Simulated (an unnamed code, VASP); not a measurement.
Two plane-wave programs on FeRuC4N4

INCAR

```
ALGO = Normal
EDIFF = 1E-6
ENCUT = 700
GGA = PE
GGA_COMPAT = F
ISIF = 2
ISMEAR = 0
ISPIN = 2
LASPH = T
LCHARG = T
LELF = T
LMAXMIX = 4
LORBIT = 11
LREAL = F
LVHAR = T
LWAVE = F
MAGMOM = 4 1 0 0 0 0 0 0 0 0
NBANDS = 49
NELM = 200
PREC = Accurate
SIGMA = 0.1
```

Contents of KPOINTS:

```
k-points
0
Gamma
  4 4 4
```

The input POSCAR:

```
FeRuC4N4
1.0
    5.8808898400      0.0000000000      0.0000000000
    0.0000000000      5.8808898400      0.0000000000
    0.0000000000      0.0000000000      5.8808898400
Fe Ru C N
1 1 4 4
Direct
    0.0000000000      0.0000000000      0.0000000000
    0.5000000000      0.5000000000      0.5000000000
    0.1902611400      0.1902611400      0.1902611400
    0.1902611400      0.8097388600      0.8097388600
    0.8097388600      0.1902611400      0.8097388600
    0.8097388600      0.8097388600      0.1902611400
    0.3051246800      0.3051246800      0.3051246800
    0.3051246800      0.6948753200      0.6948753200
    0.6948753200      0.3051246800      0.6948753200
    0.6948753200      0.6948753200      0.3051246800
```

Input for the unnamed code:

```yaml
crystal:
  lattice:
    - [5.88088984, 0.0, 0.0]
    - [0.0, 5.88088984, 0.0]
    - [0.0, 0.0, 5.88088984]
  atoms:
    - { symbol: Fe, position: [0.0, 0.0, 0.0], spin: 4.0 }
    - { symbol: Ru, position: [0.5, 0.5, 0.5], spin: 1.0 }
    - { symbol: C, position: [0.19026114, 0.19026114, 0.19026114] }
    - { symbol: C, position: [0.19026114, 0.80973886, 0.80973886] }
    - { symbol: C, position: [0.80973886, 0.19026114, 0.80973886] }
    - { symbol: C, position: [0.80973886, 0.80973886, 0.19026114] }
    - { symbol: "N", position: [0.30512468, 0.30512468, 0.30512468] }
    - { symbol: "N", position: [0.30512468, 0.69487532, 0.69487532] }
    - { symbol: "N", position: [0.69487532, 0.30512468, 0.69487532] }
    - { symbol: "N", position: [0.69487532, 0.69487532, 0.30512468] }
basis:
  ecutwfc: 420
kpoints:
  mp_grid: { grid: [4, 4, 4] }
hamiltonian:
  xc: pbe
scf:
  occupations: { method: gaussian, width: 0.1 }
  lower_state_search: "off"
output:
  forces: true
  stress: true
  eigenvalues: true
  populations: true
magnetization:
  spin_polarized: true
```

Alike in both runs: task single point; functional PBE; k mesh 4 × 4 × 4; occupations gaussian, width 0.1 eV; collinear spin.

```csv
,VASP,unnamed code
version,VASP 6.6.1,unnamed code
potentials or method,"VASP PAW PBE potentials, release 64 (Fe_sv, Ru_sv, C, N)","scalar-relativistic, plane waves, PAW"
plane-wave cutoff (eV),700,420
valence electrons in the cell,68,68
```

```csv
,VASP,unnamed code,unnamed code less VASP
gap on the k mesh at the Fermi level (eV),none,none,-
pressure (GPa),0.2,0.2,-0.06
rms of the force components (eV/Å),1.102,0.915,-0.1869
net moment per atom (μB),0.20,0.20,0.000
size of the moment on the site where the two differ most (μB),0.90,0.70,-0.206
```

Site moments also hang on the region over which each program counts them. Atom by atom the forces differ by 0.188 eV/Å (rms over components). A gap of «none» marks a metal or a gap that the smearing closes. The unnamed code's warnings: seeded moment not kept.

Noted on VASP's run: the standard files for N, O and F lose accuracy on very short bonds.

Time and hardware:

|  | unnamed code | VASP |
| --- | --- | --- |
| wall time | 29 s | not given |
| run on | 1 thread | 1 core |
| processor | Intel Xeon Platinum 8488C (Sapphire Rapids) | Intel Xeon 6975P-C (Granite Rapids) |
| launch command | `dft run input.yaml --threads 1 --pin off --max-ram 2560MiB --backend cpu --events-out ev --progress --plain --runs-dir out` | `mpirun -np 1 vasp_std > vasp.out` |

Each time is that of a single run on a host shared with other jobs, which can slow it. A run may also have computed things that aren't shown. The unnamed code was a development build. These times show the scale of the cost.
